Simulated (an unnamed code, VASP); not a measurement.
# CdTe: VASP beside the unnamed code

INCAR

```
SYSTEM = CdTe
ALGO = Normal ; EDIFF = 1E-6
ENCUT = 500 ; GGA = PS
GGA_COMPAT = .FALSE. ; ISIF = 2
ISMEAR = 0 ; LASPH = .TRUE.
LCHARG = .FALSE. ; LREAL = .FALSE.
LWAVE = .FALSE. ; NBANDS = 16
NELM = 120 ; PREC = Accurate
SIGMA = 0.05
```

File KPOINTS:

```
k-points
0
G
  8 8 8
  0 0 0
```

POSCAR

```
CdTe
1.0
    0.0000000000      3.2178757591      3.2178757591
    3.2178757591      0.0000000000      3.2178757591
    3.2178757591      3.2178757591      0.0000000000
Cd Te
1 1
Direct
   -0.0027120252      0.0027120252     -0.0027120252
    0.7523892602      0.7476107398      0.7523892602
```

Input for the unnamed code:

```yaml
crystal:
  lattice:
    - [0.0, 3.2178757591, 3.2178757591]
    - [3.2178757591, 0.0, 3.2178757591]
    - [3.2178757591, 3.2178757591, 0.0]
  atoms:
    - { symbol: Cd, position: [-0.0027120252, 0.0027120252, -0.0027120252] }
    - { symbol: Te, position: [0.7523892602, 0.7476107398, 0.7523892602] }
basis:
  ecutwfc: 420
kpoints:
  mp_grid: { grid: [8, 8, 8] }
hamiltonian:
  xc: pbesol
  pseudopotentials: { kind: paw, paw: { folder: soft_1 } }
scf:
  occupations: { method: gaussian, width: 0.05 }
output:
  forces: true
  stress: true
  eigenvalues: true
```

Change from the starting cell: mode 6 frozen in at -0.018 Å, equal normal strain along x, y and z -0.0083.

Alike in both runs: task single point; functional PBEsol; k mesh 8 × 8 × 8; occupations gaussian, width 0.05 eV; no spin polarisation.

```csv
,VASP,unnamed code
version,VASP 6.6.1,unnamed code
potentials or method,"VASP PAW PBE potentials, release 64 (Cd, Te), cutoff 500 eV","scalar-relativistic, plane waves, PAW"
valence electrons in the cell,18,36
```

|  | VASP | unnamed code | unnamed code less VASP |
| --- | --- | --- | --- |
| gap on the k mesh at the Fermi level (eV) | 0.70 | 0.70 | -0.005 |
| least direct gap on the mesh (eV) | 0.70 | 0.70 | -0.005 |
| pressure (GPa) | 1.3 | 1.1 | -0.17 |
| traceless stress, the component that is largest in VASP (GPa) | 0.53 | 0.52 | -0.013 |
| rms of the force components (eV/Å) | 0.092 | 0.091 | -0.0017 |

VASP's potentials were made for PBE, not for PBEsol, and the unnamed code warns of the same on its side. Atom by atom the forces differ by 0.002 eV/Å (rms over components). VASP's potentials hold 18 valence electrons a cell and the unnamed code's 36, so a difference there can come from the potentials and not from the codes.

Neither program's run includes spin-orbit coupling.

Time and hardware:

- unnamed code: 4.1 s of wall time on 1 thread of an AMD EPYC 9R45 (Zen 5), started by `dft run input.yaml --threads 1 --pin off --max-ram 2048MiB --backend cpu --events-out ev --progress --plain --runs-dir out`.

Each run was timed once on a host shared with other jobs, which can slow it. A time includes anything else that the run computed. The unnamed code was a development build. These times show the scale of the cost.
